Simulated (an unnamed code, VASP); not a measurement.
## Hf2Si3: VASP beside the unnamed code

```xyz
5
Lattice="3.7323 0.0000 0.0000 -1.8661 3.2323 0.0000 0.0000 0.0000 7.0529" Properties=species:S:1:pos:R:3 pbc="T T T"
Hf    0.0000    0.0000    5.0615
Hf    0.0000    0.0000    1.9914
Si    0.0000    2.1548    0.0000
Si    1.8661    1.0774    0.0000
Si    0.0000    0.0000    0.0000
```

Alike in both runs: task relaxation of cell and atoms; functional PBE; k mesh 6 × 6 × 4; occupations gaussian, width 0.1 eV; no spin polarisation.

|  | VASP | unnamed code |
| --- | --- | --- |
| version | VASP 6.6.1 | unnamed code |
| potentials or method | VASP PAW PBE potentials, release 64 (Hf_pv, Si), cutoff 600 eV | scalar-relativistic, plane waves, PAW |
| valence electrons in the cell | 32 | 64 |

|  | VASP | unnamed code | unnamed code less VASP |
| --- | --- | --- | --- |
| gap on the k mesh at the Fermi level, each at its own relaxed structure (eV) | none | none | - |
| relaxed volume (Å³/atom) | 23.12 | 23.17 | +0.048 |
| relaxed cell length with the largest relative difference (Å) | 7.773 | 7.790 | +0.0165 |

A gap of «none» marks a metal or a gap that the smearing closes. VASP's potentials hold 32 valence electrons a cell and the unnamed code's 64, so a difference there can come from the potentials and not from the codes.

Neither program's run includes spin-orbit coupling. Noted on VASP's run: the volume moved by over 15 %.

How long it took:

|  | VASP | unnamed code |
| --- | --- | --- |
| wall time | not given | 13 s |
| run on | 1 core | 1 thread |
| processor | Intel Xeon 6975P-C (Granite Rapids) | AMD EPYC 9R45 (Zen 5) |
| launch command | `mpirun -np 1 vasp_std > vasp.out` | `dft run input.yaml --threads 1 --pin off --max-ram 2560MiB --backend cpu --events-out ev --progress --plain --runs-dir out` |

Each run was timed once on a shared host, so it is rough. The unnamed code's time covers its whole relaxation, of 6 steps. The unnamed code was a development build.
